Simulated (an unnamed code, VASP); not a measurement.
# I in VASP and in the unnamed code

Contents of INCAR:

```
SYSTEM = I
PREC = Accurate ; ENCUT = 600
EDIFF = 1E-7 ; ISMEAR = 0
SIGMA = 0.1 ; LREAL = .FALSE.
LASPH = .TRUE. ; NELM = 60
ALGO = Normal ; ISIF = 3
LWAVE = .FALSE. ; LCHARG = .FALSE.
GGA = PS ; IBRION = 2
NSW = 90 ; EDIFFG = -0.04
```

File KPOINTS:

```
Automatic mesh
0
G
  6 6 2
  0 0 0
```

File POSCAR:

```
I
1.0
    4.3428864831      0.0000000000      0.0000000000
   -2.1714432416      3.7610500201      0.0000000000
    0.0000000000      0.0000000000     11.8281867629
I
4
Direct
    0.0000000000      0.0000000000      0.2500000000
    0.0000000000      0.0000000000      0.7500000000
    0.3333333333      0.6666666667      0.7500000000
    0.6666666667      0.3333333333      0.2500000000
```

Input for the unnamed code:

```yaml
crystal:
  lattice:
    - [4.3428864831, 0.0, 0.0]
    - [-2.1714432416, 3.7610500201, 0.0]
    - [0.0, 0.0, 11.8281867629]
  atoms:
    - { symbol: I, position: [0.0, 0.0, 0.25] }
    - { symbol: I, position: [0.0, 0.0, 0.75] }
    - { symbol: I, position: [0.3333333333, 0.6666666667, 0.75] }
    - { symbol: I, position: [0.6666666667, 0.3333333333, 0.25] }
basis:
  ecutwfc: 420
kpoints:
  mp_grid: { grid: [6, 6, 2] }
hamiltonian:
  xc: pbesol
scf:
  occupations: { method: gaussian, width: 0.1 }
  lower_state_search: "off"
output:
  forces: true
  stress: true
  eigenvalues: true
relax:
  adjacent_minimum: "off"
  f_tol: 0.04
  max_steps: 70
  cell: { stress_tol: 0.4 }
```

Alike in both runs: task relaxation of cell and atoms; functional PBEsol; k mesh 6 × 6 × 2; occupations gaussian, width 0.1 eV; no spin polarisation.

```csv
,VASP,unnamed code
version,VASP 6.6.1,unnamed code
potentials or method,"VASP PAW PBE potentials, release 64 (I)","scalar-relativistic, plane waves, PAW"
plane-wave cutoff (eV),600,420
valence electrons in the cell,28,68
```

The unnamed code gave:

- gap on the k mesh at the Fermi level, each at its own relaxed structure (eV): none
- relaxed volume (Å³/atom): 54.51
- relaxed length of the cell vector where the two differ most in proportion (Å): 8.495

Problem. What did VASP give for the same quantities?

Solution. gap on the k mesh at the Fermi level, each at its own relaxed structure (eV): none; relaxed volume (Å³/atom): 76.10; relaxed length of the cell vector where the two differ most in proportion (Å): 11.825.

VASP's potentials were made for PBE, not for PBEsol. A gap of «none» marks a metal or a gap that the smearing closes. One of these differences is far larger than is usual between the two programs; its cause wasn't traced. VASP's potentials hold 28 valence electrons a cell and the unnamed code's 68, so a difference there can come from the potentials and not from the codes.

Neither program's run includes spin-orbit coupling. Noted on VASP's run: the volume moved by over 15 %.
